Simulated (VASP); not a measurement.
# LaH3 (Fm-3m) in VASP: single point with PBEsol

Aim: the single point of LaH3 with PBEsol.

All numbers are computed with VASP 6.6.1; they aren't measurements. Logs are shortened: lines on timing, memory, paths and dates and some standing lists are left out, and cuts for length are marked.

## Step 1: The cell of the first run

It takes space group Fm-3m (No. 225, cubic). The conventional cell has a = 5.472 Å, b = 5.472 Å, c = 5.472 Å, α = 90.00°, β = 90.00°, γ = 90.00°. Within 3.1 Å of La (site symmetry m-3m) lie 14 H at 2.37 to 2.74 Å. H (site symmetry m-3m) has 8 H at 2.37 Å and 6 La at 2.74 Å within 3.1 Å. Within 3.1 Å of H (site symmetry -43m) lie 4 La at 2.37 Å and 10 H at 2.37 to 2.74 Å.

## Step 2: Single point, PBEsol

Input file INCAR:

```
SYSTEM = LaH3
PREC     = Accurate       ! precision mode
ENCUT    = 500            ! plane-wave cutoff, eV
EDIFF    = 1E-6           ! SCF threshold, eV
ISMEAR   = -1             ! smearing method
SIGMA    = 0.05           ! smearing width, eV
LREAL    = .False.        ! projectors in reciprocal space
LASPH    = .True.         ! aspherical terms in the spheres
NELM     = 200            ! most SCF steps
ALGO     = Normal         ! electronic algorithm
ISIF     = 2              ! what is computed and relaxed
LWAVE    = .False.        ! write WAVECAR
LCHARG   = .False.        ! write CHGCAR
GGA      = PS             ! functional
NBANDS   = 15             ! bands
GGA_COMPAT= .False.      
LMAXMIX  = 6              ! l up to which the mixer works
```

Input file KPOINTS:

```
regular mesh
0
Gamma
  15 15 15
  0 0 0
```

Input file POSCAR:

```
LaH3
1.0
    0.0000000000      2.7362473824      2.7362473824
    2.7362473824      0.0000000000      2.7362473824
    2.7362473824      2.7362473824      0.0000000000
La H
1 3
Direct
    0.0000000000      0.0000000000      0.0000000000
    0.5000000000      0.5000000000      0.5000000000
    0.2500000000      0.2500000000      0.2500000000
    0.7500000000      0.7500000000      0.7500000000
```

Potentials or basis: VASP PAW PBE potentials, release 64 (La, H).

Run with:

```console
$ cat potpaw_PBE.64/La/POTCAR potpaw_PBE.64/H/POTCAR > POTCAR
$ mpirun -np 1 vasp_std > vasp.out
```

OUTCAR:

```text
SYSTEM = LaH3
   PREC = Accurate
   ENCUT = 500
   EDIFF = 1E-6
   ISMEAR = -1
   LREAL = .False.
   LASPH = .True.
   NELM = 200
   ISIF = 2
   GGA = PS

 ion  position               nearest neighbor table
   1  0.000  0.000  0.000-
   2  0.500  0.500  0.500-
   3  0.250  0.250  0.250-
   4  0.750  0.750  0.750-

  LATTYP: Found a face centered cubic cell.
 ALAT       =     5.4724947648

  Lattice vectors:

 A1 = (   0.0000000000,   2.7362473824,   2.7362473824)
 A2 = (   2.7362473824,   0.0000000000,   2.7362473824)
 A3 = (   2.7362473824,   2.7362473824,   0.0000000000)

Analysis of symmetry for initial positions (statically):
=====================================================================
 Subroutine PRICEL returns:
 Original cell was already a primitive cell.

 Routine SETGRP: Setting up the symmetry group for a
 face centered cubic supercell.

 Subroutine GETGRP returns: Found 48 space group operations
 (whereof 48 operations were pure point group operations)
 out of a pool of 48 trial point group operations.

The static configuration has the point symmetry O_h .

Analysis of symmetry for dynamics (positions and initial velocities):
=====================================================================
 Subroutine PRICEL returns:
 Original cell was already a primitive cell.

 Routine SETGRP: Setting up the symmetry group for a
 face centered cubic supercell.

 Subroutine GETGRP returns: Found 48 space group operations
 (whereof 48 operations were pure point group operations)
 out of a pool of 48 trial point group operations.

The dynamic configuration has the point symmetry O_h .

 Subroutine INISYM returns: Found 48 space group operations
 (whereof 48 operations are pure point group operations),
 and found     1 'primitive' translations

----------------------------------------------------------------------------------------

                                     Primitive cell

  volume of cell :      40.9728

  direct lattice vectors                    reciprocal lattice vectors
     0.000000000  2.736247382  2.736247382    -0.182732016  0.182732016  0.182732016
     2.736247382  0.000000000  2.736247382     0.182732016 -0.182732016  0.182732016
     2.736247382  2.736247382  0.000000000     0.182732016  0.182732016 -0.182732016

  length of vectors
     3.869638158  3.869638158  3.869638158     0.316501136  0.316501136  0.316501136

  position of ions in fractional coordinates (direct lattice)
     0.000000000  0.000000000  0.000000000
     0.500000000  0.500000000  0.500000000
     0.250000000  0.250000000  0.250000000
     0.750000000  0.750000000  0.750000000

  ion indices of the primitive-cell ions
   primitive index   ion index
                 1           1
                 2           2
                 3           3
                 4           4

----------------------------------------------------------------------------------------

 KPOINTS: regular mesh

Automatic generation of k-mesh.
 Grid dimensions read from file:
 generate k-points for:   15   15   15

 Generating k-lattice:

  Cartesian coordinates                     Fractional coordinates (reciprocal lattice)
    -0.012182134  0.012182134  0.012182134     0.066666667  0.000000000  0.000000000
     0.012182134 -0.012182134  0.012182134     0.000000000  0.066666667  0.000000000
     0.012182134  0.012182134 -0.012182134     0.000000000  0.000000000  0.066666667

  Length of vectors
     0.021100076  0.021100076  0.021100076

  Shift w.r.t. Gamma in fractional coordinates (k-lattice)
     0.000000000  0.000000000  0.000000000

 Subroutine IBZKPT returns following result:
 ===========================================

 Found    120 irreducible k-points:

 Following reciprocal coordinates:
            Coordinates               Weight
  0.000000  0.000000  0.000000      1.000000
  0.066667  0.000000  0.000000      8.000000
  0.133333  0.000000  0.000000      8.000000
  0.200000  0.000000  0.000000      8.000000
  0.266667  0.000000  0.000000      8.000000
  0.333333  0.000000  0.000000      8.000000
[... 16 lines left out ...]
  0.133333  0.133333  0.000000      6.000000
  0.200000  0.133333  0.000000     24.000000
 [... further k-points ...]
   k-points           NKPTS =    120   k-points in BZ     NKDIM =    120   number of bands    NBANDS=     15
   number of dos      NEDOS =    301   number of ions     NIONS =      4
   total plane-waves  NPLWV =  21952
   dimension x,y,z NGX =    28 NGY =   28 NGZ =   28
   dimension x,y,z NGXF=    56 NGYF=   56 NGZF=   56
   ions per type =               1   3
   NGX,Y,Z   is equivalent  to a cutoff of  12.03, 12.03, 12.03 a.u.
   NGXF,Y,Z  is equivalent  to a cutoff of  24.06, 24.06, 24.06 a.u.
 SYSTEM =  LaH3
   PREC   = accura    normal or accurate (medium, high low for compatibility)
   ISTART =      0    job   : 0-new  1-cont  2-samecut
   ICHARG =      2    charge: 1-file 2-atom 10-const
   ISPIN  =      1    spin polarized calculation?
   LNONCOLLINEAR =      F non collinear calculations
   LSORBIT =      F    spin-orbit coupling
   LASPH  =      T    aspherical Exc in radial PAW
   ENCUT  =  500.0 eV  36.75 Ry    6.06 a.u.   7.06  7.06  7.06*2*pi/ulx,y,z
   NELM   =    200;   NELMIN=  2; NELMDL= -5     # of ELM steps
   EDIFF  = 0.1E-05   stopping-criterion for ELM
   LREAL  =      F    real-space projection
   EDIFFG = 0.1E-04   stopping-criterion for IOM
   NSW    =      0    number of steps for IOM
   IBRION =     -1    ionic relax: 0-MD 1-quasi-New 2-CG
   NFREE  =      0    steps in history (QN), initial steepest desc. (CG)
   ISIF   =      2    stress and relaxation
   ISYM   =      2    0-nonsym 1-usesym 2-fastsym
   POTIM  = 0.5000    time-step for ionic-motion
   TEBEG  =    0.0;   TEEND  =   0.0 temperature during run
   PSTRESS=    0.0 pullay stress
   NELECT =      14.0000    total number of electrons
   NUPDOWN=      -1.0000    fix difference up-down
   EMIN   =  10.00;   EMAX   =-10.00  energy-range for DOS
   EFERMI =   0.00;   METHOD = LEGACY
   ISMEAR =    -1;   SIGMA  =   0.05  broadening in eV -4-tet -1-fermi 0-gaus
   EFERMI_NEDOS =   21; number of points for ismear=-14 and -15
   IALGO  =     38    algorithm
   IMIX   =      4    mixing-type and parameters
     AMIX     =   0.40;   BMIX     =  1.00
     AMIX_MAG =   1.60;   BMIX_MAG =  1.00
  volume/ion in A,a.u.               =      10.24        69.12
  Fermi-wavevector in a.u.,A,eV,Ry     =   1.144508  2.162806 17.822251  1.309898
  Thomas-Fermi vector in A             =   2.281200
   LORBIT       =      0    0 simple, 1 ext, 2 COOP (PROOUT), +10 PAW based schemes
   GGA     = PS    functional components
   LHFCALC =     F    Hartree Fock is set to
   AEXX    =    0.0000 exact exchange contribution
   IVDW    =     0    specifies the selected vdW correction
   LEPSILON=     F    determine dielectric tensor
   LRPA    =     F    only Hartree local field effects (RPA)
 non-spin polarized calculation
  energy-cutoff  :      500.00
  volume of cell :       40.97
 maximum number of plane-waves:      1055
   NGX = 15   NGY = 15   NGZ = 15

 number of electron      14.0000000 magnetization

 Free energy of the ion-electron system (eV)
  ---------------------------------------------------
  ext. energy  EPLUGINS =         0.00000000
  ---------------------------------------------------
  free energy    TOTEN  =       -17.70616258 eV

  energy without entropy =      -17.70473532  energy(sigma->0) =      -17.70544895

 E-fermi :   8.2145     XC(G=0): -10.4165

 val. band max:        7.9535043592   @ k =  -0.0667   0.0667   0.0000
 cond. band min:       8.2489984119   @ k =   0.4667   0.0000   0.0000
 fundamental gap:      0.2954940527
 Fermi energy:         8.2144560904

 k-point     1 :       0.0000    0.0000    0.0000
  band No.  band energies     occupation
      1     -25.0555      2.00000
      2      -8.2234      2.00000
      3      -8.2234      2.00000
      4      -8.2234      2.00000
      5      -0.0541      2.00000
      6       5.1263      2.00000
      7       8.4207      0.03183
      8       8.4207      0.03183
      9       8.4207      0.03183
     10       8.7744      0.00003
     11       9.6031      0.00000
     12       9.6031      0.00000
     13       9.6031      0.00000
     14      10.3011      0.00000
     15      10.3011      0.00000

 k-point     2 :       0.0667    0.0000    0.0000
  band No.  band energies     occupation
      1     -25.0485      2.00000
      2      -8.2972      2.00000
      3      -8.2302      2.00000
      4      -8.2302      2.00000
      5       0.0726      2.00000
      6       4.9397      2.00000
      7       8.3892      0.05897
      8       8.4605      0.01448
      9       8.4605      0.01448
     10       8.7191      0.00008
     11       9.5860      0.00000
     12       9.5860      0.00000
     13       9.8585      0.00000
     14      10.2944      0.00000
     15      10.2963      0.00000

 k-point     3 :       0.1333    0.0000    0.0000
  band No.  band energies     occupation
      1     -25.0290      2.00000
      2      -8.4972      2.00000
      3      -8.2491      2.00000
      4      -8.2491      2.00000
      5       0.4225      2.00000
      6       4.5377      2.00000
      7       7.8069      1.99942
      8       8.5527      0.00231
      9       8.5527      0.00231
     10       9.2549      0.00000
     11       9.5437      0.00000
     12       9.5437      0.00000
     13      10.2328      0.00000
     14      10.2725      0.00000
     15      10.2725      0.00000

 k-point     4 :       0.2000    0.0000    0.0000
  band No.  band energies     occupation
      1     -24.9999      2.00000
      2      -8.7722      2.00000
      3      -8.2767      2.00000
      4      -8.2767      2.00000
      5       0.9112      2.00000
      6       4.1447      2.00000
      7       7.2092      2.00000
      8       8.6146      0.00067
      9       8.6146      0.00067
     10       9.5174      0.00000
     11       9.5174      0.00000
     12       9.7301      0.00000
     13      10.2395      0.00000
     14      10.2395      0.00000
     15      10.3070      0.00000
[... 307 lines left out ...]
 k-point    22 :      -0.0667    0.0667    0.0000
  band No.  band energies     occupation
      1     -25.0374      2.00000
      2      -8.3997      2.00000
      3      -8.2633      2.00000
      4      -8.2315      2.00000
      5       0.2739      2.00000
      6       4.6887      2.00000
      7       7.9535      1.98923
      8       8.5163      0.00477
      9       8.7106      0.00010
     10       8.9080      0.00000
     11       9.5003      0.00000
     12       9.6661      0.00000
     13      10.0859      0.00000
     14      10.2580      0.00000
     15      10.2761      0.00000

 k-point    23 :       0.1333    0.1333    0.0000
  band No.  band energies     occupation
      1     -25.0202      2.00000
      2      -8.5057      2.00000
      3      -8.2968      2.00000
      4      -8.2968      2.00000
      5       0.5796      2.00000
      6       4.3301      2.00000
      7       7.4390      2.00000
      8       8.6862      0.00016
      9       8.6862      0.00016
     10       9.2042      0.00000
     11       9.7128      0.00000
     12       9.7128      0.00000
     13      10.1439      0.00000
     14      10.3243      0.00000
     15      10.4006      0.00000

 k-point    24 :       0.2000    0.1333    0.0000
  band No.  band energies     occupation
      1     -24.9985      2.00000
      2      -8.6842      2.00000
      3      -8.3332      2.00000
      4      -8.3264      2.00000
      5       0.9513      2.00000
      6       4.0077      2.00000
      7       6.8639      2.00000
      8       8.8060      0.00001
      9       8.8920      0.00000
     10       9.4560      0.00000
     11       9.7434      0.00000
     12       9.7473      0.00000
     13      10.0991      0.00000
     14      10.4022      0.00000
     15      10.4520      0.00000

 [... further k-points ...]

------------------------ aborting loop because EDIFF is reached ----------------------------------------

  FORCE on cell =-STRESS in cart. coord.  units (eV):
  Direction    XX          YY          ZZ          XY          YZ          ZX
  --------------------------------------------------------------------------------------
  -------------------------------------------------------------------------------------
  Total        0.2836396      0.2836396      0.2836396      0.0000000      0.0000000      0.0000000
  in kB       11.0912743     11.0912743     11.0912743      0.0000000      0.0000000      0.0000000
  external PRESSURE =      11.0912743 kB  Pullay stress =       0.0000000 kB

 VOLUME and BASIS-vectors are now :
 -----------------------------------------------------------------------------
  energy-cutoff  :      500.00
  volume of cell :       40.97
      direct lattice vectors                 reciprocal lattice vectors
     0.000000000  2.736247382  2.736247382    -0.182732016  0.182732016  0.182732016
     2.736247382  0.000000000  2.736247382     0.182732016 -0.182732016  0.182732016
     2.736247382  2.736247382  0.000000000     0.182732016  0.182732016 -0.182732016

 POSITION                                       TOTAL-FORCE (eV/Angst)
 -----------------------------------------------------------------------------------
      0.00000      0.00000      0.00000        -0.000000     -0.000000      0.000000
      2.73625      2.73625      2.73625        -0.000000     -0.000000      0.000000
      1.36812      1.36812      1.36812         0.000000      0.000000     -0.000000
      4.10437      4.10437      4.10437        -0.000000     -0.000000      0.000000
 -----------------------------------------------------------------------------------
    total drift:                               -0.000000     -0.000000      0.000000

  FREE ENERGIE OF THE ION-ELECTRON SYSTEM (eV)
  ---------------------------------------------------
  free  energy   TOTEN  =       -17.7061625755 eV

  energy  without entropy=      -17.7047353227  energy(sigma->0) =      -17.70544895
```

Run time: 66 s. Hardware: 1 thread of Intel Xeon (Emerald Rapids), shared host; peak memory 0.23 GiB.

Results:

| Quantity | Value |
| --- | --- |
| Free energy | -17.7062 eV |
| Pressure | 1.1 GPa |
| Band gap on the k mesh | zero (bands 7 and 8 overlap by 0.17 eV) |

Caveat: the PAW data sets were made with another functional, which shifts forces and pressure a little; spin-orbit coupling is left out, which moves the levels of the heavy elements.

The gap in the log of VASP goes by the Fermi energy; the results here count the filled bands.